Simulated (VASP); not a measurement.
# CaH5 (P6/mmm) in VASP: single point with PBE

Aim: the single point of CaH5 with PBE.

All numbers are computed with VASP 6.6.1; they aren't measurements. Logs are shortened: lines on timing, memory, paths and dates and some standing lists are left out, and cuts for length are marked.

## Step 1: The cell of the first run

Symmetry: P6/mmm, No. 191, hexagonal system. The conventional cell has a = 3.090 Å, b = 3.090 Å, c = 7.052 Å, α = 90.00°, β = 90.00°, γ = 120.00°. Ca (site symmetry 6/mmm) has 2 H at 2.12 Å within 2.8 Å. H (site symmetry mmm) has 8 H at 1.54 to 2.09 Å within 2.1 Å. H (site symmetry 6mm) has 7 H at 2.09 to 2.80 Å and 1 Ca at 2.12 Å within 2.9 Å.

The cell was generated, and may not be a known phase.

## Step 2: Single point, PBE

Contents of INCAR:

```
SYSTEM = CaH5
PREC = Accurate ; ENCUT = 500
EDIFF = 1E-6 ; ISMEAR = 0
SIGMA = 0.1 ; LREAL = .False.
LASPH = .True. ; NELM = 120
ALGO = Normal ; ISIF = 2
LWAVE = .False. ; LCHARG = .False.
GGA = PE ; NBANDS = 16
GGA_COMPAT = .False.
```

Contents of KPOINTS:

```
Automatic mesh
0
Gamma
  12 12 6
  0 0 0
```

Contents of POSCAR:

```
CaH5
1.0
    3.0898001008      0.0000000000      0.0000000000
   -1.5449000504      2.6758453799      0.0000000000
    0.0000000000      0.0000000000      7.0518004530
Ca H
1 5
Direct
    0.0000000000      0.0000000000      0.5000000000
    0.5000000000      0.0000000000      0.0000000000
    0.0000000000      0.5000000000      0.0000000000
    0.5000000000      0.5000000000      0.0000000000
    0.0000000000      0.0000000000      0.8011347421
    0.0000000000      0.0000000000      0.1988652579
```

Potentials or basis: VASP PAW PBE potentials, release 64 (Ca_sv, H).

Command:

```bash
$ cat potpaw_PBE.64/Ca_sv/POTCAR potpaw_PBE.64/H/POTCAR > POTCAR
$ mpirun -np 1 vasp_std > vasp.out
```

OUTCAR:

```text
SYSTEM = CaH5
   PREC = Accurate
   ENCUT = 500
   EDIFF = 1E-6
   ISMEAR = 0
   LREAL = .False.
   LASPH = .True.
   NELM = 120
   ISIF = 2
   GGA = PE

 ion  position               nearest neighbor table
   1  0.000  0.000  0.500-
   2  0.500  0.000  0.000-
   3  0.000  0.500  0.000-
   4  0.500  0.500  0.000-
   5  0.000  0.000  0.801-
   6  0.000  0.000  0.199-

  LATTYP: Found a hexagonal cell.
 ALAT       =     3.0898001008
 C/A-ratio  =     2.2822837151

  Lattice vectors:

 A1 = (   3.0898001008,   0.0000000000,   0.0000000000)
 A2 = (  -1.5449000504,   2.6758453799,   0.0000000000)
 A3 = (   0.0000000000,   0.0000000000,   7.0518004530)

Analysis of symmetry for initial positions (statically):
=====================================================================
 Subroutine PRICEL returns:
 Original cell was already a primitive cell.

 Routine SETGRP: Setting up the symmetry group for a
 hexagonal supercell.

 Subroutine GETGRP returns: Found 24 space group operations
 (whereof 24 operations were pure point group operations)
 out of a pool of 24 trial point group operations.

The static configuration has the point symmetry D_6h.

Analysis of symmetry for dynamics (positions and initial velocities):
=====================================================================
 Subroutine PRICEL returns:
 Original cell was already a primitive cell.

 Routine SETGRP: Setting up the symmetry group for a
 hexagonal supercell.

 Subroutine GETGRP returns: Found 24 space group operations
 (whereof 24 operations were pure point group operations)
 out of a pool of 24 trial point group operations.

The dynamic configuration has the point symmetry D_6h.

 Subroutine INISYM returns: Found 24 space group operations
 (whereof 24 operations are pure point group operations),
 and found     1 'primitive' translations

----------------------------------------------------------------------------------------

                                     Primitive cell

  volume of cell :      58.3031

  direct lattice vectors                    reciprocal lattice vectors
     3.089800101  0.000000000  0.000000000     0.323645533  0.186856836  0.000000000
    -1.544900050  2.675845380  0.000000000     0.000000000  0.373713671  0.000000000
     0.000000000  0.000000000  7.051800453     0.000000000  0.000000000  0.141807756

  length of vectors
     3.089800101  3.089800101  7.051800453     0.373713671  0.373713671  0.141807756

  position of ions in fractional coordinates (direct lattice)
     0.000000000  0.000000000  0.500000000
     0.500000000  0.000000000  0.000000000
     0.000000000  0.500000000  0.000000000
     0.500000000  0.500000000  0.000000000
     0.000000000  0.000000000  0.801134742
     0.000000000  0.000000000  0.198865258

  ion indices of the primitive-cell ions
   primitive index   ion index
                 1           1
                 2           2
                 3           3
                 4           4
                 5           5
                 6           6

----------------------------------------------------------------------------------------

 KPOINTS: Automatic mesh

Automatic generation of k-mesh.
 Grid dimensions read from file:
 generate k-points for:   12   12    6

 Generating k-lattice:

  Cartesian coordinates                     Fractional coordinates (reciprocal lattice)
     0.026970461  0.015571403  0.000000000     0.083333333  0.000000000  0.000000000
     0.000000000  0.031142806  0.000000000     0.000000000  0.083333333  0.000000000
     0.000000000  0.000000000  0.023634626     0.000000000  0.000000000  0.166666667

  Length of vectors
     0.031142806  0.031142806  0.023634626

  Shift w.r.t. Gamma in fractional coordinates (k-lattice)
     0.000000000  0.000000000  0.000000000

 Subroutine IBZKPT returns following result:
 ===========================================

 Found     76 irreducible k-points:

 Following reciprocal coordinates:
            Coordinates               Weight
  0.000000  0.000000  0.000000      1.000000
  0.083333 -0.000000  0.000000      6.000000
  0.166667  0.000000  0.000000      6.000000
  0.250000  0.000000  0.000000      6.000000
  0.333333  0.000000  0.000000      6.000000
  0.416667 -0.000000  0.000000      6.000000
[... 16 lines left out ...]
  0.250000  0.000000  0.166667     12.000000
  0.333333  0.000000  0.166667     12.000000
 [... further k-points ...]
   k-points           NKPTS =     76   k-points in BZ     NKDIM =     76   number of bands    NBANDS=     16
   number of dos      NEDOS =    301   number of ions     NIONS =      6
   total plane-waves  NPLWV =  31104
   dimension x,y,z NGX =    24 NGY =   24 NGZ =   54
   dimension x,y,z NGXF=    48 NGYF=   48 NGZF=  108
   ions per type =               1   5
   NGX,Y,Z   is equivalent  to a cutoff of  12.91, 12.91, 12.73 a.u.
   NGXF,Y,Z  is equivalent  to a cutoff of  25.83, 25.83, 25.46 a.u.
 SYSTEM =  CaH5
   PREC   = accura    normal or accurate (medium, high low for compatibility)
   ISTART =      0    job   : 0-new  1-cont  2-samecut
   ICHARG =      2    charge: 1-file 2-atom 10-const
   ISPIN  =      1    spin polarized calculation?
   LNONCOLLINEAR =      F non collinear calculations
   LSORBIT =      F    spin-orbit coupling
   LASPH  =      T    aspherical Exc in radial PAW
   ENCUT  =  500.0 eV  36.75 Ry    6.06 a.u.   5.63  5.63 12.86*2*pi/ulx,y,z
   NELM   =    120;   NELMIN=  2; NELMDL= -5     # of ELM steps
   EDIFF  = 0.1E-05   stopping-criterion for ELM
   LREAL  =      F    real-space projection
   EDIFFG = 0.1E-04   stopping-criterion for IOM
   NSW    =      0    number of steps for IOM
   IBRION =     -1    ionic relax: 0-MD 1-quasi-New 2-CG
   NFREE  =      0    steps in history (QN), initial steepest desc. (CG)
   ISIF   =      2    stress and relaxation
   ISYM   =      2    0-nonsym 1-usesym 2-fastsym
   POTIM  = 0.5000    time-step for ionic-motion
   TEBEG  =    0.0;   TEEND  =   0.0 temperature during run
   PSTRESS=    0.0 pullay stress
   NELECT =      15.0000    total number of electrons
   NUPDOWN=      -1.0000    fix difference up-down
   EMIN   =  10.00;   EMAX   =-10.00  energy-range for DOS
   EFERMI =   0.00;   METHOD = LEGACY
   ISMEAR =     0;   SIGMA  =   0.10  broadening in eV -4-tet -1-fermi 0-gaus
   EFERMI_NEDOS =   21; number of points for ismear=-14 and -15
   IALGO  =     38    algorithm
   IMIX   =      4    mixing-type and parameters
     AMIX     =   0.40;   BMIX     =  1.00
     AMIX_MAG =   1.60;   BMIX_MAG =  1.00
  volume/ion in A,a.u.               =       9.72        65.57
  Fermi-wavevector in a.u.,A,eV,Ry     =   1.041217  1.967616 14.750536  1.084134
  Thomas-Fermi vector in A             =   2.175828
   LORBIT       =      0    0 simple, 1 ext, 2 COOP (PROOUT), +10 PAW based schemes
   GGA     = PE    functional components
   LHFCALC =     F    Hartree Fock is set to
   AEXX    =    0.0000 exact exchange contribution
   IVDW    =     0    specifies the selected vdW correction
   LEPSILON=     F    determine dielectric tensor
   LRPA    =     F    only Hartree local field effects (RPA)
 non-spin polarized calculation
 Gauss-broadening in eV      SIGMA  =   0.10
  energy-cutoff  :      500.00
  volume of cell :       58.30
 maximum number of plane-waves:      1506
 NGX is ok and might be reduce to    24

 number of electron      15.0000003 magnetization

 Free energy of the ion-electron system (eV)
  ---------------------------------------------------
  ext. energy  EPLUGINS =         0.00000000
  ---------------------------------------------------
  free energy    TOTEN  =       -12.09540128 eV

  energy without entropy =      -12.08165492  energy(sigma->0) =      -12.08852810

 E-fermi :   0.6216     XC(G=0):  -8.5860

 val. band max:        0.6179362416   @ k =   0.1667   0.0833   0.3333
 cond. band min:       0.6246440311   @ k =   0.3333   0.0000   0.3333
 fundamental gap:      0.0067077894
 Fermi energy:         0.6216280052

 k-point     1 :       0.0000    0.0000    0.0000
  band No.  band energies     occupation
      1     -40.6222      2.00000
      2     -21.3989      2.00000
      3     -21.3083      2.00000
      4     -21.3083      2.00000
      5      -8.4256      2.00000
      6      -2.4769      2.00000
[... 8 lines left out ...]
     15       7.5122      0.00000
     16       8.3327      0.00000

 k-point     2 :       0.0833   -0.0000    0.0000
  band No.  band energies     occupation
      1     -40.6109      2.00000
      2     -21.3878      2.00000
      3     -21.3785      2.00000
      4     -21.3233      2.00000
      5      -8.2898      2.00000
      6      -2.2936      2.00000
[... 8 lines left out ...]
     15       8.1944      0.00000
     16       8.2672      0.00000

 k-point     3 :       0.1667    0.0000    0.0000
  band No.  band energies     occupation
      1     -40.5800      2.00000
      2     -21.5664      2.00000
      3     -21.3638      2.00000
      4     -21.3575      2.00000
      5      -7.8843      2.00000
      6      -1.9029      2.00000
[... 8 lines left out ...]
     15       8.1202      0.00000
     16       9.2878      0.00000

 k-point     4 :       0.2500    0.0000    0.0000
  band No.  band energies     occupation
      1     -40.5373      2.00000
      2     -21.8153      2.00000
      3     -21.4186      2.00000
      4     -21.3157      2.00000
      5      -7.2137      2.00000
      6      -1.4298      2.00000
[... 8 lines left out ...]
     15       7.9091      0.00000
     16      10.3001      0.00000

 k-point     5 :       0.3333    0.0000    0.0000
  band No.  band energies     occupation
      1     -40.4942      2.00000
      2     -22.0559      2.00000
      3     -21.4727      2.00000
      4     -21.2735      2.00000
      5      -6.2886      2.00000
      6      -0.9851      2.00000
[... 8 lines left out ...]
     15       7.6921      0.00000
     16       9.6776      0.00000

 k-point     6 :       0.4167   -0.0000    0.0000
  band No.  band energies     occupation
      1     -40.4624      2.00000
      2     -22.2273      2.00000
      3     -21.5119      2.00000
      4     -21.2423      2.00000
      5      -5.1401      2.00000
      6      -2.0673      2.00000
[... 8 lines left out ...]
     15       7.5518      0.00000
     16       8.8937      0.00000
[... 267 lines left out ...]
 k-point    21 :       0.0833   -0.0000    0.1667
  band No.  band energies     occupation
      1     -40.6109      2.00000
      2     -21.3879      2.00000
      3     -21.3785      2.00000
      4     -21.3233      2.00000
      5      -8.2746      2.00000
      6      -2.8881      2.00000
[... 8 lines left out ...]
     15       7.6549      0.00000
     16       8.5217      0.00000

 k-point    22 :       0.1667    0.0000    0.1667
  band No.  band energies     occupation
      1     -40.5800      2.00000
      2     -21.5664      2.00000
      3     -21.3638      2.00000
      4     -21.3575      2.00000
      5      -7.8698      2.00000
      6      -2.4817      2.00000
[... 8 lines left out ...]
     15       7.8041      0.00000
     16       9.2780      0.00000

 k-point    23 :       0.2500    0.0000    0.1667
  band No.  band energies     occupation
      1     -40.5373      2.00000
      2     -21.8153      2.00000
      3     -21.4186      2.00000
      4     -21.3157      2.00000
      5      -7.2003      2.00000
      6      -1.9052      2.00000
[... 8 lines left out ...]
     15       7.7637      0.00000
     16      10.0456      0.00000

 k-point    24 :       0.3333    0.0000    0.1667
  band No.  band energies     occupation
      1     -40.4942      2.00000
      2     -22.0559      2.00000
      3     -21.4727      2.00000
      4     -21.2735      2.00000
      5      -6.2764      2.00000
      6      -1.3180      2.00000
[... 8 lines left out ...]
     15       7.6510      0.00000
     16       9.4114      0.00000

 [... further k-points ...]
[... 5 lines left out ...]
  --------------------------------------------------------------------------------------
  -------------------------------------------------------------------------------------
  Total       -0.0548823     -0.0548823     -0.0266886      0.0000000      0.0000000      0.0000000
  in kB       -1.5081734     -1.5081734     -0.7334068      0.0000000      0.0000000      0.0000000
  external PRESSURE =      -1.2499179 kB  Pullay stress =       0.0000000 kB

 VOLUME and BASIS-vectors are now :
 -----------------------------------------------------------------------------
  energy-cutoff  :      500.00
  volume of cell :       58.30
      direct lattice vectors                 reciprocal lattice vectors
     3.089800101  0.000000000  0.000000000     0.323645533  0.186856836  0.000000000
    -1.544900050  2.675845380  0.000000000     0.000000000  0.373713671  0.000000000
     0.000000000  0.000000000  7.051800453     0.000000000  0.000000000  0.141807756

 POSITION                                       TOTAL-FORCE (eV/Angst)
 -----------------------------------------------------------------------------------
      0.00000      0.00000      3.52590         0.000000      0.000000      0.000000
      1.54490      0.00000      0.00000         0.000000      0.000000      0.000000
     -0.77245      1.33792      0.00000         0.000000      0.000000      0.000000
      0.77245      1.33792      0.00000         0.000000      0.000000      0.000000
      0.00000      0.00000      5.64944        -0.000000     -0.000000      0.010835
      0.00000      0.00000      1.40236        -0.000000      0.000000     -0.010835
 -----------------------------------------------------------------------------------
    total drift:                                0.000000     -0.000000      0.000000

  FREE ENERGIE OF THE ION-ELECTRON SYSTEM (eV)
  ---------------------------------------------------
  free  energy   TOTEN  =       -12.0954012818 eV

  energy  without entropy=      -12.0816549169  energy(sigma->0) =      -12.08852810
```

It took 29 s on 1 thread of Intel Xeon 8481C, shared host; peak memory 0.22 GiB.

What came out:

| Property | Result |
| --- | --- |
| Free energy | -12.0954 eV |
| Pressure | -0.1 GPa |
| Largest force | 0.011 eV/Å |
| Band gap on the k mesh | zero (an odd number of electrons rules out a gap without spin polarisation) |

Forces on the atoms (eV/Å):
```
Ca   0.000  0.000  0.000
H    0.000  0.000  0.000
H    0.000  0.000  0.000
H    0.000  0.000  0.000
H    0.000  0.000  0.011
H    0.000  0.000 -0.011
```

Stress tensor (GPa, compression positive):
```
-0.15  0.00  0.00
 0.00 -0.15  0.00
 0.00  0.00 -0.07
```

Caveat: an odd number of electrons without spin polarisation forces a metal; a magnetic or distorted state may lie lower.
